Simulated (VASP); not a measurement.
# GaP (F-43m) in VASP: a series of runs, part 2 of 2

VASP 6.6.1. Earlier steps stand in the parts before.

## Step 5: Relaxation of cell and atoms, PBE

INCAR

```
PREC     = Accurate       # precision mode
ENCUT    = 500            # plane-wave cutoff, eV
EDIFF    = 1E-7           # SCF threshold, eV
ISMEAR   = 0              # smearing method
SIGMA    = 0.02           # smearing width, eV
LREAL    = False          # projectors in reciprocal space
LASPH    = True           # aspherical terms in the spheres
NELM     = 120            # most SCF steps
ALGO     = Normal         # electronic algorithm
ISIF     = 3              # what is computed and relaxed
LWAVE    = False          # write WAVECAR
LCHARG   = False          # write CHGCAR
GGA      = PE             # functional
IBRION   = 2              # ionic algorithm
NSW      = 100            # ionic steps
EDIFFG   = -0.002         # ionic threshold
GGA_COMPAT= False        
NELMIN   = 4
```

KPOINTS

```
Automatic mesh
0
Gamma
  10 10 10
```

POSCAR

```
GaP
1.0
    0.0000000000      2.7200000000      2.7200000000
    2.7200000000      0.0000000000      2.7200000000
    2.7200000000      2.7200000000      0.0000000000
Ga P
1 1
Direct
    0.0000000000      0.0000000000      0.0000000000
    0.2500000000      0.2500000000      0.2500000000
```

Potentials or basis: VASP PAW PBE potentials, release 64 (Ga_d, P).

Launch:

```bash
$ cat potpaw_PBE.64/Ga_d/POTCAR potpaw_PBE.64/P/POTCAR > POTCAR
$ mpirun -np 1 vasp_std > vasp.out
```

OUTCAR:

```text
PREC = Accurate
   ENCUT = 500
   EDIFF = 1E-7
   ISMEAR = 0
   LREAL = False
   LASPH = True
   NELM = 120
   ISIF = 3
   GGA = PE
   IBRION = 2
   NSW = 100
   EDIFFG = -0.002
   NELMIN = 4

 ion  position               nearest neighbor table
   1  0.000  0.000  0.000-   2 2.36   2 2.36   2 2.36   2 2.36
   2  0.250  0.250  0.250-   1 2.36   1 2.36   1 2.36   1 2.36

  LATTYP: Found a face centered cubic cell.
 ALAT       =     5.4400000000

  Lattice vectors:

 A1 = (   0.0000000000,   2.7200000000,   2.7200000000)
 A2 = (   2.7200000000,   0.0000000000,   2.7200000000)
 A3 = (   2.7200000000,   2.7200000000,   0.0000000000)

Analysis of symmetry for initial positions (statically):
=====================================================================
 Subroutine PRICEL returns:
 Original cell was already a primitive cell.

 Routine SETGRP: Setting up the symmetry group for a
 face centered cubic supercell.

 Subroutine GETGRP returns: Found 24 space group operations
 (whereof 24 operations were pure point group operations)
 out of a pool of 48 trial point group operations.

The static configuration has the point symmetry T_d .

Analysis of symmetry for dynamics (positions and initial velocities):
=====================================================================
 Subroutine PRICEL returns:
 Original cell was already a primitive cell.

 Routine SETGRP: Setting up the symmetry group for a
 face centered cubic supercell.

 Subroutine GETGRP returns: Found 24 space group operations
 (whereof 24 operations were pure point group operations)
 out of a pool of 48 trial point group operations.

The dynamic configuration has the point symmetry T_d .

 Subroutine INISYM returns: Found 24 space group operations
 (whereof 24 operations are pure point group operations),
 and found     1 'primitive' translations

----------------------------------------------------------------------------------------

                                     Primitive cell

  volume of cell :      40.2473

  direct lattice vectors                    reciprocal lattice vectors
     0.000000000  2.720000000  2.720000000    -0.183823529  0.183823529  0.183823529
     2.720000000  0.000000000  2.720000000     0.183823529 -0.183823529  0.183823529
     2.720000000  2.720000000  0.000000000     0.183823529  0.183823529 -0.183823529

  length of vectors
     3.846660890  3.846660890  3.846660890     0.318391693  0.318391693  0.318391693

  position of ions in fractional coordinates (direct lattice)
     0.000000000  0.000000000  0.000000000
     0.250000000  0.250000000  0.250000000

  ion indices of the primitive-cell ions
   primitive index   ion index
                 1           1
                 2           2

----------------------------------------------------------------------------------------

 KPOINTS: Automatic mesh

Automatic generation of k-mesh.
 Grid dimensions read from file:
 generate k-points for:   10   10   10

 Generating k-lattice:

  Cartesian coordinates                     Fractional coordinates (reciprocal lattice)
[... 52 lines left out ...]
   ISTART =      0    job   : 0-new  1-cont  2-samecut
   ICHARG =      2    charge: 1-file 2-atom 10-const
   ISPIN  =      1    spin polarized calculation?
   LNONCOLLINEAR =      F non collinear calculations
   LSORBIT =      F    spin-orbit coupling
   LASPH  =      T    aspherical Exc in radial PAW
   ENCUT  =  500.0 eV  36.75 Ry    6.06 a.u.   7.01  7.01  7.01*2*pi/ulx,y,z
   NELM   =    120;   NELMIN=  4; NELMDL= -5     # of ELM steps
   EDIFF  = 0.1E-06   stopping-criterion for ELM
   LREAL  =      F    real-space projection
   EDIFFG = -.2E-02   stopping-criterion for IOM
   NSW    =    100    number of steps for IOM
   IBRION =      2    ionic relax: 0-MD 1-quasi-New 2-CG
   NFREE  =      1    steps in history (QN), initial steepest desc. (CG)
   ISIF   =      3    stress and relaxation
   ISYM   =      2    0-nonsym 1-usesym 2-fastsym
   POTIM  = 0.5000    time-step for ionic-motion
   TEBEG  =    0.0;   TEEND  =   0.0 temperature during run
   PSTRESS=    0.0 pullay stress
   NELECT =      18.0000    total number of electrons
   NUPDOWN=      -1.0000    fix difference up-down
   EMIN   =  10.00;   EMAX   =-10.00  energy-range for DOS
   EFERMI =   0.00;   METHOD = LEGACY
   ISMEAR =     0;   SIGMA  =   0.02  broadening in eV -4-tet -1-fermi 0-gaus
   EFERMI_NEDOS =   21; number of points for ismear=-14 and -15
   IALGO  =     38    algorithm
   IMIX   =      4    mixing-type and parameters
     AMIX     =   0.40;   BMIX     =  1.00
     AMIX_MAG =   1.60;   BMIX_MAG =  1.00
  volume/ion in A,a.u.               =      20.12       135.80
  Fermi-wavevector in a.u.,A,eV,Ry     =   1.251949  2.365841 21.325462  1.567377
  Thomas-Fermi vector in A             =   2.385873
   LORBIT       =      0    0 simple, 1 ext, 2 COOP (PROOUT), +10 PAW based schemes
   GGA     = PE    functional components
   LHFCALC =     F    Hartree Fock is set to
   AEXX    =    0.0000 exact exchange contribution
   IVDW    =     0    specifies the selected vdW correction
   LEPSILON=     F    determine dielectric tensor
   LRPA    =     F    only Hartree local field effects (RPA)
 conjugate gradient relaxation of ions
 non-spin polarized calculation
 Gauss-broadening in eV      SIGMA  =   0.02
  energy-cutoff  :      500.00
  volume of cell :       40.25
 maximum number of plane-waves:      1034
   NGX = 13   NGY = 13   NGZ = 13

--------------------------------------- Ionic step        1  -------------------------------------------

 number of electron      18.0000015 magnetization

 Free energy of the ion-electron system (eV)
  ---------------------------------------------------
  ext. energy  EPLUGINS =         0.00000000
  ---------------------------------------------------
  free energy    TOTEN  =        -9.11400723 eV

  energy without entropy =       -9.11400723  energy(sigma->0) =       -9.11400723

------------------------ aborting loop because EDIFF is reached ----------------------------------------

  FORCE on cell =-STRESS in cart. coord.  units (eV):
  Direction    XX          YY          ZZ          XY          YZ          ZX
  --------------------------------------------------------------------------------------
  -------------------------------------------------------------------------------------
  Total        0.7498402      0.7498402      0.7498402      0.0000000      0.0000000     -0.0000000
  in kB       29.8498791     29.8498791     29.8498791      0.0000000      0.0000000     -0.0000000
  external PRESSURE =      29.8498791 kB  Pullay stress =       0.0000000 kB
[... 59 lines left out ...]
--------------------------------------- Ionic step        3  -------------------------------------------

 number of electron      18.0000010 magnetization

 Free energy of the ion-electron system (eV)
  ---------------------------------------------------
  ext. energy  EPLUGINS =         0.00000000
  ---------------------------------------------------
  free energy    TOTEN  =        -9.12720239 eV

  energy without entropy =       -9.12720239  energy(sigma->0) =       -9.12720239

 E-fermi :   4.4358     XC(G=0):  -9.6974

 val. band max:        4.3501877045   @ k =   0.0000   0.0000   0.0000
 cond. band min:       5.9297526949   @ k =   0.0000   0.0000   0.0000
 fundamental gap:      1.5795649904
 Fermi energy:         4.4358445619

 k-point     1 :       0.0000    0.0000    0.0000
  band No.  band energies     occupation
      1     -10.1524      2.00000
      2     -10.1524      2.00000
      3     -10.1524      2.00000
      4     -10.0615      2.00000
      5     -10.0615      2.00000
      6      -7.9200      2.00000
      7       4.3502      2.00000
      8       4.3502      2.00000
      9       4.3502      2.00000
     10       5.9298      0.00000
     11       8.2465      0.00000
     12       8.2465      0.00000
     13       8.2465      0.00000
[... 354 lines left out ...]
  band No.  band energies     occupation
      1     -10.2387      2.00000
      2     -10.1093      2.00000
      3     -10.1074      2.00000
      4     -10.0832      2.00000
      5     -10.0468      2.00000
      6      -6.0212      2.00000
      7      -0.9599      2.00000
      8       1.8616      2.00000
      9       2.1933      2.00000
     10       6.4207      0.00000
     11       7.4710      0.00000
     12      11.8334      0.00000
     13      12.3310      0.00000

 [... further k-points ...]

------------------------ aborting loop because EDIFF is reached ----------------------------------------

  FORCE on cell =-STRESS in cart. coord.  units (eV):
  Direction    XX          YY          ZZ          XY          YZ          ZX
  --------------------------------------------------------------------------------------
  -------------------------------------------------------------------------------------
  Total       -0.0004720     -0.0004720     -0.0004720      0.0000000      0.0000000      0.0000000
  in kB       -0.0181285     -0.0181285     -0.0181285      0.0000000      0.0000000      0.0000000
  external PRESSURE =      -0.0181285 kB  Pullay stress =       0.0000000 kB
[... 17 lines left out ...]
  FREE ENERGIE OF THE ION-ELECTRON SYSTEM (eV)
  ---------------------------------------------------
  free  energy   TOTEN  =        -9.1272023878 eV

  energy  without entropy=       -9.1272023878  energy(sigma->0) =       -9.12720239

 reached required accuracy - stopping structural energy minimisation
```

It took 2.5 min on 1 thread of Intel Xeon 8259CL, shared host; peak memory 0.17 GiB.

Results:

```yaml
Free_energy: -9.1272 eV
Relaxed_volume: 20.86 Å³/atom
Relaxed_cell: a = 3.893 Å, b = 3.893 Å, c = 3.893 Å, α = 60.00°, β = 60.00°, γ = 60.00°
Space_group_after_relaxing_to_0.1_Å: F-43m (No. 216)
Energy_gained_by_relaxing: 6.6 meV/atom
Ionic_steps: 3
Pressure_after_relaxing: 0.0 GPa
Band_gap_on_the_k_mesh: 1.58 eV
```

Step by step:
```
step  energy change (eV)  largest force (eV/Å)  pressure (GPa)  volume (Å³)
   1              0.0000                0.0000            2.98        40.25
   2             -0.0100                0.0000           -1.31        42.47
   3             -0.0132                0.0000            0.00        41.71
```

Final structure:
```yaml
crystal:
  lattice:
    - [0.00000, 2.75262, 2.75262]
    - [2.75262, 0.00000, 2.75262]
    - [2.75262, 2.75262, 0.00000]
  atoms:
    - { symbol: Ga, position: [0.00000, 0.00000, 0.00000] }
    - { symbol: P, position: [0.25000, 0.25000, 0.25000] }
```

Levels at points of the mesh, in eV from the valence-band top:
| k point | band 5 | band 6 | band 7 | band 8 | band 9 | band 10 | band 11 | band 12 | band 13 |
| --- | --- | --- | --- | --- | --- | --- | --- | --- | --- |
| (0.00, 0.00, 0.00) | -14.41 | -12.27 | 0.00 | 0.00 | 0.00 | 1.58 | 3.90 | 3.90 | 3.90 |
| (0.50, 0.00, 0.00) | -14.41 | -10.30 | -6.46 | -1.07 | -1.07 | 1.58 | 4.73 | 4.73 | 8.23 |
| (0.50, 0.50, 0.00) | -14.39 | -9.44 | -6.61 | -2.58 | -2.58 | 1.72 | 1.85 | 10.37 | 10.37 |

## Step 6: Overview

```tsv
task	cell	k mesh	smearing	gap on the mesh (eV)	pressure (GPa)
single point	a = 3.847 Å, angles 60.0°, 2 atoms	6 × 6 × 6	gaussian 0.1 eV	1.64	3.0
single point	a = 3.894 Å, angles 60.0°, 2 atoms	8 × 8 × 8	gaussian 0.02 eV	1.57	-0.1
single point	a = 3.894 Å, angles 60.0°, 2 atoms	10 × 10 × 10	gaussian 0.02 eV	1.57	-0.1
relaxation of cell and atoms	relaxed from a = 3.847 Å, angles 60.0°, 2 atoms	10 × 10 × 10	gaussian 0.02 eV	1.58	0.0
```

Alike in all rows: level PBE; potentials or basis VASP PAW PBE potentials, release 64 (Ga_d, P); no spin polarisation; cutoff (eV) 500.

Total energies depend on the potentials used, so only differences within one code and one set of settings carry meaning.
